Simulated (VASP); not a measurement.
Set up this calculation in VASP 6.6.1, as the native input.

```
Task                   : relaxation of cell and atoms
Functional             : PBE
Dispersion             : D4
Potentials or basis    : VASP PAW PBE potentials, release 64 (W_sv, F)
Cutoff                 : 600 eV
k mesh                 : 11 × 11 × 11
Occupations            : fermi-dirac, width 0.05 eV
Spin                   : no spin polarisation
Dipole correction      : no
Further INCAR settings : ALGO = Normal; EDIFF = 1e-06; IBRION = 2; EDIFFG = -0.01; NSW = 60; ISIF = 3
```

The structure of WF lies in POSCAR:

```
WF
1.0
    1.3658900000      0.7886000000      5.0696000000
   -1.3658900000      0.7886000000      5.0696000000
    0.0000000000     -1.5771900000      5.0696000000
W F
1 1
Direct
    0.8141200000      0.8141200000      0.8141200000
    0.9371200000      0.9371200000      0.9371200000
```

One way to write it, as run:

INCAR

```
PREC = Accurate ; ENCUT = 600
EDIFF = 1E-6 ; ISMEAR = -1
SIGMA = 0.05 ; LREAL = F
LASPH = T ; NELM = 60
ALGO = Normal ; ISIF = 3
LWAVE = F ; LCHARG = F
GGA = PE ; IVDW = 13
IBRION = 2 ; NSW = 60
EDIFFG = -0.01
```

KPOINTS

```
regular mesh
0
Gamma
  11 11 11
```

Potentials or basis: VASP PAW PBE potentials, release 64 (W_sv, F).

Command:

```bash
$ cat potpaw_PBE.64/W_sv/POTCAR potpaw_PBE.64/F/POTCAR > POTCAR
$ mpirun -np 1 vasp_std > vasp.out
```

Results of the run:

The relaxed volume is 14.45 Å³/atom and the relaxed cell is a = 4.777 Å, b = 4.777 Å, c = 4.777 Å, α = 33.08°, β = 33.08°, γ = 33.08°. The space group after relaxing (to 0.1 Å) is R3m (No. 160) and the energy gained by relaxing is 29.9 meV/atom. The ionic steps are 15 and the pressure after relaxing is -0.1 GPa. The band gap on the k mesh is zero (an odd number of electrons rules out a gap without spin polarisation) and the dispersion energy per atom is -0.296 eV.

Caveat: spin-orbit coupling is left out, which moves the levels of the heavy elements; an odd number of electrons without spin polarisation forces a metal; a magnetic or distorted state may lie lower.

Run time: 33 min on 1 thread of Intel(R) Xeon(R) 6975P-C (Granite Rapids), with other jobs on the host, peak memory 0.37 GiB.
